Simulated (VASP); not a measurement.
# Pb (Fd-3m) in VASP: further runs, part 2 of 2

VASP 6.6.1.

## 3. Relaxation of cell and atoms, PBE

This run uses another cell than the first one, of 33.37 Å³/atom.

The input, INCAR:

```
ALGO     = Normal         # electronic algorithm
EDIFF    = 1E-6           # SCF threshold, eV
EDIFFG   = -0.005         # ionic threshold
ENCUT    = 600            # plane-wave cutoff, eV
GGA      = PE             # functional
IBRION   = 2              # ionic algorithm
ISIF     = 3              # what is computed and relaxed
ISMEAR   = -1             # smearing method
LASPH    = T              # aspherical terms in the spheres
LCHARG   = F              # write CHGCAR
LREAL    = F              # projectors in reciprocal space
LWAVE    = F              # write WAVECAR
NELM     = 100            # most SCF steps
NSW      = 100            # ionic steps
PREC     = Accurate       # precision mode
SIGMA    = 0.05           # smearing width, eV
```

The input, KPOINTS:

```
k-points
0
Gamma
  9 9 9
```

The input, POSCAR:

```
Pb
1.0
    0.0000000000      3.2195088072      3.2195088072
    3.2195088072      0.0000000000      3.2195088072
    3.2195088072      3.2195088072      0.0000000000
Pb
2
Direct
    0.0000000000      0.0000000000      0.0000000000
    0.2500000000      0.2500000000      0.2500000000
```

Potentials or basis: VASP PAW PBE potentials, release 64 (Pb_d).

Command:

```
$ cat potpaw_PBE.64/Pb_d/POTCAR > POTCAR
$ mpirun -np 1 vasp_std > vasp.out
```

Run time: 66 s. Hardware: 1 thread of Intel Xeon 6975P-C (Granite Rapids), shared host; peak memory 0.23 GiB.

The run converged. Its results:

| Quantity | Value |
| --- | --- |
| Free energy | -6.6031 eV |
| Relaxed volume | 43.85 Å³/atom |
| Relaxed cell | a = 4.987 Å, b = 4.987 Å, c = 4.987 Å, α = 60.00°, β = 60.00°, γ = 60.00° |
| Space group after relaxing (to 0.1 Å) | Fd-3m (No. 227) |
| Energy gained by relaxing | 338.7 meV/atom |
| Ionic steps | 4 |
| Pressure after relaxing | 0.0 GPa |
| Band gap on the k mesh | zero (bands 14 and 15 overlap by 1.01 eV) |

The path:
```csv
step,energy change (eV),largest force (eV/Å),pressure (GPa),volume (Å³)
1,0.0000,0.0000,13.53,66.74
2,-0.6024,0.0000,-2.11,97.84
3,-0.6770,0.0000,0.14,87.12
4,-0.6773,0.0000,-0.01,87.70
```

Final structure:
```cif
data_structure
_symmetry_space_group_name_H-M 'P 1'
_symmetry_Int_Tables_number 1
_cell_length_a 4.9870
_cell_length_b 4.9870
_cell_length_c 4.9870
_cell_angle_alpha 60.000
_cell_angle_beta 60.000
_cell_angle_gamma 60.000
_cell_volume 87.70
loop_
_atom_site_label
_atom_site_type_symbol
_atom_site_fract_x
_atom_site_fract_y
_atom_site_fract_z
_atom_site_occupancy
Pb1 Pb 0.00000 0.00000 0.00000 1
Pb2 Pb 0.25000 0.25000 0.25000 1
```

Levels at points of the mesh, in eV from the Fermi level:
| k point | band 11 | band 12 | band 13 | band 14 | band 15 | band 16 | band 17 | band 18 |
| --- | --- | --- | --- | --- | --- | --- | --- | --- |
| (0.00, 0.00, 0.00) | -10.76 | -4.37 | 0.32 | 0.32 | 0.32 | 2.30 | 2.30 | 2.30 |

Caveat: the volume moved by over 15 % at a fixed basis, so the end points are rough; spin-orbit coupling is left out, which moves the levels of the heavy elements.

## 4. Single point, PBE, non-collinear spin, zero start, spin-orbit coupling

The input, INCAR:

```
SYSTEM = Pb
  PREC = Accurate
  ENCUT = 520
  EDIFF = 1E-6
  ISMEAR = -1
  SIGMA = 0.05
  LREAL = .False.
  LASPH = .True.
  NELM = 150
  ALGO = Normal
  ISIF = 2
  LWAVE = .False.
  LCHARG = .False.
  MAGMOM = 0 0 0 0 0 0
  LORBIT = 11
  LSORBIT = .True.
  GGA_COMPAT = .False.
  LORBMOM = .True.
  GGA = PE
  NBANDS = 40
```

The input, KPOINTS:

```
Automatic mesh
0
Gamma
  9 9 9
  0 0 0
```

The input, POSCAR:

```
Pb
1.0
    0.0000000000      3.5278039657      3.5278039657
    3.5278039657      0.0000000000      3.5278039657
    3.5278039657      3.5278039657      0.0000000000
Pb
2
Direct
    0.0000000000      0.0000000000      0.0000000000
    0.2500000000      0.2500000000      0.2500000000
```

Potentials or basis: VASP PAW PBE potentials, release 64 (Pb_d).

Command:

```
$ cat potpaw_PBE.64/Pb_d/POTCAR > POTCAR
$ mpirun -np 1 vasp_ncl > vasp.out
```

OUTCAR:

```text
SYSTEM = Pb
   PREC = Accurate
   ENCUT = 520
   EDIFF = 1E-6
   ISMEAR = -1
   LREAL = .False.
   LASPH = .True.
   NELM = 150
   ISIF = 2
   LORBIT = 11
   LSORBIT = .True.
   GGA = PE

 ion  position               nearest neighbor table
   1  0.000  0.000  0.000-   2 3.06   2 3.06   2 3.06   2 3.06
   2  0.250  0.250  0.250-   1 3.06   1 3.06   1 3.06   1 3.06

  LATTYP: Found a face centered cubic cell.
 ALAT       =     7.0556079314

  Lattice vectors:

 A1 = (   0.0000000000,   3.5278039657,   3.5278039657)
 A2 = (   3.5278039657,   0.0000000000,   3.5278039657)
 A3 = (   3.5278039657,   3.5278039657,   0.0000000000)

[... 1326 lines left out ...]
    -0.0543965    -0.0135991     0.0000000    -0.0135991     0.0000000
 l=   3
     0.0000000     0.0000000     0.0000000     0.0000000     0.0000000     0.0000000     0.0000000
     0.0000000     0.0000000     0.0000000     0.0000000     0.0000000     0.0000000     0.0000000
     0.0000000     0.0000000     0.0000000     0.0000000     0.0000000     0.0000000     0.0000000
     0.0000000     0.0000000     0.0000000     0.0000000     0.0000000     0.0000000     0.0000000
     0.0000000     0.0000000     0.0000000     0.0000000     0.0000000     0.0000000     0.0000000
     0.0000000     0.0000000     0.0000000     0.0000000     0.0000000     0.0000000     0.0000000
     0.0000000     0.0000000     0.0000000     0.0000000     0.0000000     0.0000000     0.0000000

 total charge

# of ion       s       p       d       tot
------------------------------------------
    1        1.335   0.878   9.801  12.014
    2        1.335   0.878   9.801  12.014
--------------------------------------------------
tot          2.670   1.756  19.603  24.028

 magnetization (x)

# of ion       s       p       d       tot
------------------------------------------
    1       -0.000   0.000  -0.000   0.000
    2        0.000   0.000   0.000   0.000
--------------------------------------------------
tot         -0.000   0.000   0.000   0.000

 magnetization (y)

# of ion       s       p       d       tot
------------------------------------------
    1        0.000   0.000  -0.000  -0.000
    2        0.000   0.000  -0.000   0.000
--------------------------------------------------
tot          0.000   0.000  -0.000   0.000

 magnetization (z)

# of ion       s       p       d       tot
------------------------------------------
    1       -0.000   0.000  -0.000   0.000
    2       -0.000   0.000  -0.000  -0.000
--------------------------------------------------
tot         -0.000   0.000  -0.000   0.000
```

Wall time 3.5 min (1 thread of Intel Xeon 6975P-C (Granite Rapids), shared host); peak memory 0.56 GiB.

What came out:

| Quantity | Value |
| --- | --- |
| Free energy | -7.8420 eV |
| Pressure | 0.4 GPa |
| Net moment | 0.00 μB per cell |
| Valence electrons inside the program's atomic spheres | Pb 12.01 |

Moments on the atoms (μB; x, y, z):
```
Pb  0.00 0.00 0.00
Pb  0.00 0.00 0.00
```

## 5. The runs side by side

| task | spin | cell | cutoff (eV) | gap on the mesh (eV) | pressure (GPa) |
| --- | --- | --- | --- | --- | --- |
| single point | off | a = 4.989 Å, angles 60.0°, 2 atoms | 520 | none | 0.0 |
| relaxation of cell and atoms | off | relaxed from a = 4.553 Å, angles 60.0°, 2 atoms | 600 | none | 0.0 |
| single point | non-collinear, zero start, SOC | a = 4.989 Å, angles 60.0°, 2 atoms | 520 | - | 0.4 |

Alike in all rows: level PBE; potentials or basis VASP PAW PBE potentials, release 64 (Pb_d); k mesh 9 × 9 × 9; smearing fermi-dirac 0.05 eV.

Caveats: spin-orbit coupling is left out, which moves the levels of the heavy elements (at least some runs); the volume moved by over 15 % at a fixed basis, so the end points are rough (at least some runs).

Absolute energies hang on the potentials; compare differences alone.
